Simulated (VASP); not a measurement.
# In2Sb (P6_3/mmc) in VASP: notebook, part 2 of 2

VASP 6.6.1. Earlier steps stand in the parts before.

**4. Single point, r2SCAN**

POSCAR

```
In2Sb
1.0
    5.4154617306      0.0000000000      0.0000000000
   -2.7077308653      4.6899274320      0.0000000000
    0.0000000000      0.0000000000      6.4473186173
In Sb
4 2
Direct
    0.6666666667      0.3333333333      0.2500000000
    0.3333333333      0.6666666667      0.7500000000
    0.0000000000      0.0000000000      0.5000000000
    0.0000000000      0.0000000000      0.0000000000
    0.6666666667      0.3333333333      0.7500000000
    0.3333333333      0.6666666667      0.2500000000
```

INCAR.step1

```
SYSTEM = In2Sb
ALGO = Normal
EDIFF = 1E-4
ENCUT = 520
GGA = PE
ISMEAR = 0
LASPH = .TRUE.
LCHARG = .FALSE.
LREAL = .FALSE.
LWAVE = .TRUE.
NBANDS = 40
NELM = 60
PREC = Accurate
SIGMA = 0.15
```

INCAR.step2

```
SYSTEM = In2Sb
ALGO = Normal
EDIFF = 1E-7
ENCUT = 520
ISIF = 2
ISMEAR = 0
ISTART = 1
LASPH = .TRUE.
LCHARG = .FALSE.
LMIXTAU = .TRUE.
LREAL = .FALSE.
LWAVE = .FALSE.
METAGGA = R2SCAN
NBANDS = 40
NELM = 60
PREC = Accurate
SIGMA = 0.15
```

KPOINTS

```
k-points
0
G
  12 12 8
  0 0 0
```

Potentials or basis: VASP PAW PBE potentials, release 64 (In_d, Sb).

Run with:

```
$ cat potpaw_PBE.64/In_d/POTCAR potpaw_PBE.64/Sb/POTCAR > POTCAR
$ cp INCAR.step1 INCAR
$ mpirun -np 1 vasp_std > vasp.out
$ cp INCAR.step2 INCAR
$ mpirun -np 1 vasp_std > vasp.out
```

OUTCAR:

```text
SYSTEM = In2Sb
   EDIFF = 1E-7
   ENCUT = 520
   ISIF = 2
   ISMEAR = 0
   ISTART = 1
   LASPH = .TRUE.
   LREAL = .FALSE.
   METAGGA = R2SCAN
   NELM = 60
   PREC = Accurate

 ion  position               nearest neighbor table
   1  0.667  0.333  0.250-   6 3.13   6 3.13   6 3.13   5 3.22   5 3.22   3 3.52   4 3.52   3 3.52
                             4 3.52   3 3.52   4 3.52
   2  0.333  0.667  0.750-   5 3.13   5 3.13   5 3.13   6 3.22   6 3.22   3 3.52   4 3.52   4 3.52
                             3 3.52   4 3.52   3 3.52
   3  0.000  0.000  0.500-   4 3.22   4 3.22   1 3.52   5 3.52   6 3.52   2 3.52   1 3.52   5 3.52
                             2 3.52   6 3.52   1 3.52   5 3.52   2 3.52   6 3.52
   4  0.000  0.000  0.000-   3 3.22   3 3.22   1 3.52   5 3.52   6 3.52   2 3.52   1 3.52   5 3.52
                             2 3.52   6 3.52   1 3.52   5 3.52   2 3.52   6 3.52
   5  0.667  0.333  0.750-   2 3.13   2 3.13   2 3.13   1 3.22   1 3.22   3 3.52   4 3.52   3 3.52
                             4 3.52   3 3.52   4 3.52
   6  0.333  0.667  0.250-   1 3.13   1 3.13   1 3.13   2 3.22   2 3.22   3 3.52   4 3.52   4 3.52
                             3 3.52   4 3.52   3 3.52

  LATTYP: Found a hexagonal cell.
 ALAT       =     5.4154617306
[... 197 lines left out ...]
 Fermi energy:         7.4182197834

 k-point     1 :       0.0000    0.0000    0.0000
  band No.  band energies     occupation
      1      -8.0145      2.00000
      2      -7.9495      2.00000
      3      -7.9495      2.00000
      4      -7.8809      2.00000
      5      -7.8809      2.00000
      6      -7.8277      2.00000
[... 1021 lines left out ...]
     39      12.0408      0.00000
     40      12.5432      0.00000

 [... further k-points ...]

------------------------ aborting loop because EDIFF is reached ----------------------------------------

  FORCE on cell =-STRESS in cart. coord.  units (eV):
  Direction    XX          YY          ZZ          XY          YZ          ZX
  --------------------------------------------------------------------------------------
  -------------------------------------------------------------------------------------
  Total        0.1657426      0.1657426     -0.2403764      0.0000000     -0.0000000      0.0000000
  in kB        1.6216751      1.6216751     -2.3519151      0.0000000     -0.0000000      0.0000000
  external PRESSURE =       0.2971451 kB  Pullay stress =       0.0000000 kB

 VOLUME and BASIS-vectors are now :
 -----------------------------------------------------------------------------
  energy-cutoff  :      520.00
  volume of cell :      163.75
      direct lattice vectors                 reciprocal lattice vectors
     5.415461731  0.000000000  0.000000000     0.184656461  0.106611458  0.000000000
    -2.707730865  4.689927432  0.000000000     0.000000000  0.213222915  0.000000000
     0.000000000  0.000000000  6.447318617     0.000000000  0.000000000  0.155103239

 POSITION                                       TOTAL-FORCE (eV/Angst)
 -----------------------------------------------------------------------------------
      2.70773      1.56331      1.61183         0.000000      0.000000     -0.000000
     -0.00000      3.12662      4.83549        -0.000000     -0.000000      0.000000
      0.00000      0.00000      3.22366        -0.000000     -0.000000      0.000000
      0.00000      0.00000      0.00000         0.000000     -0.000000      0.000000
      2.70773      1.56331      4.83549         0.000000     -0.000000      0.000000
     -0.00000      3.12662      1.61183        -0.000000      0.000000      0.000000
 -----------------------------------------------------------------------------------
    total drift:                               -0.000000      0.000000     -0.000000

  FREE ENERGIE OF THE ION-ELECTRON SYSTEM (eV)
  ---------------------------------------------------
  free  energy   TOTEN  =      -141.6660768897 eV

  energy  without entropy=     -141.6410271758  energy(sigma->0) =     -141.65355203
```

OUTCAR.step1:

```text
SYSTEM = In2Sb
   EDIFF = 1E-4
   ENCUT = 520
   GGA = PE
   ISMEAR = 0
[... 1277 lines left out ...]
      0.00000      0.00000      3.22366         0.000000      0.000000      0.000000
      0.00000      0.00000      0.00000         0.000000      0.000000      0.000000
      2.70773      1.56331      4.83549         0.000000     -0.000000      0.000000
     -0.00000      3.12662      1.61183        -0.000000      0.000000      0.000000
 -----------------------------------------------------------------------------------
    total drift:                               -0.000000      0.000000     -0.000000

  FREE ENERGIE OF THE ION-ELECTRON SYSTEM (eV)
  ---------------------------------------------------
  free  energy   TOTEN  =       -18.5269831331 eV

  energy  without entropy=      -18.4995542821  energy(sigma->0) =      -18.51326871
```

OSZICAR.step1:

```text
N       E                     dE             d eps       ncg     rms          rms(c)
DAV:   1     0.597644006955E+03    0.59764E+03   -0.27678E+04  7600   0.184E+03
DAV:   2     0.485727186331E+02   -0.54907E+03   -0.53626E+03  7688   0.479E+02
DAV:   3    -0.156061729289E+02   -0.64179E+02   -0.62170E+02  9072   0.180E+02
DAV:   4    -0.185563492976E+02   -0.29502E+01   -0.29378E+01  9056   0.402E+01
DAV:   5    -0.187124232661E+02   -0.15607E+00   -0.15605E+00 11984   0.791E+00    0.512E+00
DAV:   6    -0.185466337044E+02    0.16579E+00   -0.33914E-01 10240   0.600E+00    0.273E+00
DAV:   7    -0.185300240314E+02    0.16610E-01   -0.13294E-01 10168   0.253E+00    0.698E-01
DAV:   8    -0.185270216602E+02    0.30024E-02   -0.15839E-02  9696   0.112E+00    0.337E-01
DAV:   9    -0.185270111091E+02    0.10551E-04   -0.21199E-03  9912   0.369E-01    0.107E-01
DAV:  10    -0.185269831331E+02    0.27976E-04   -0.22049E-04  5624   0.216E-01
   1 F= -.18526983E+02 E0= -.18513269E+02  d E =-.274289E-01
```

Run time: 82 min. Hardware: 1 thread of Oxide Virtual Turin-like, shared host; peak memory 0.6 GiB.

Results:

* Free energy: -141.6661 eV
* Pressure: 0.0 GPa
* Band gap on the k mesh: zero (bands 31 and 32 overlap by 2.16 eV)

Stress tensor (GPa, compression positive):
```
 0.16  0.00  0.00
 0.00  0.16  0.00
 0.00  0.00 -0.24
```

Levels at points of the mesh, in eV from the Fermi level:
```
           k point  band 27  band 28  band 29  band 30  band 31  band 32  band 33  band 34  band 35  band 36
(0.00, 0.00, 0.00)    -2.72    -2.04    -2.04    -1.34    -0.92    -0.26    -0.26     0.12     0.47     2.43
(0.50, 0.00, 0.00)    -3.89    -3.80    -1.67    -1.62    -1.38     1.49     1.59     2.18     3.54     3.63
(0.00, 0.00, 0.50)    -2.10    -2.10    -2.10    -2.10    -0.84    -0.84    -0.30    -0.30    -0.30    -0.30
(0.50, 0.00, 0.50)    -3.35    -3.35    -0.36    -0.36     0.95     0.95     2.75     2.75     3.14     3.14
```

Caveat: the PAW data sets were made with another functional, which shifts forces and pressure a little; spin-orbit coupling is left out, which moves the levels of the heavy elements.

**5. The runs side by side**

```tsv
cell	k mesh	smearing	gap on the mesh (eV)	pressure (GPa)
a = 5.415, b = 5.415, c = 6.447 Å, angles 90.0, 90.0, 120.0°, 6 atoms	6 × 6 × 6	gaussian 0.15 eV	none	0.2
a = 5.253, b = 5.253, c = 6.236 Å, angles 90.0, 90.0, 120.0°, 6 atoms	12 × 12 × 6	gaussian 0.1 eV	none	5.2
a = 5.415, b = 5.415, c = 6.447 Å, angles 90.0, 90.0, 120.0°, 6 atoms	12 × 12 × 8	gaussian 0.15 eV	none	0.0
```

Alike in all rows: task single point; level r2SCAN; potentials or basis VASP PAW PBE potentials, release 64 (In_d, Sb); no spin polarisation; cutoff (eV) 520.

Caveats: the PAW data sets were made with another functional, which shifts forces and pressure a little; spin-orbit coupling is left out, which moves the levels of the heavy elements; the cell stands under pressure (at least some runs).

Absolute energies hang on the potentials; compare differences alone.
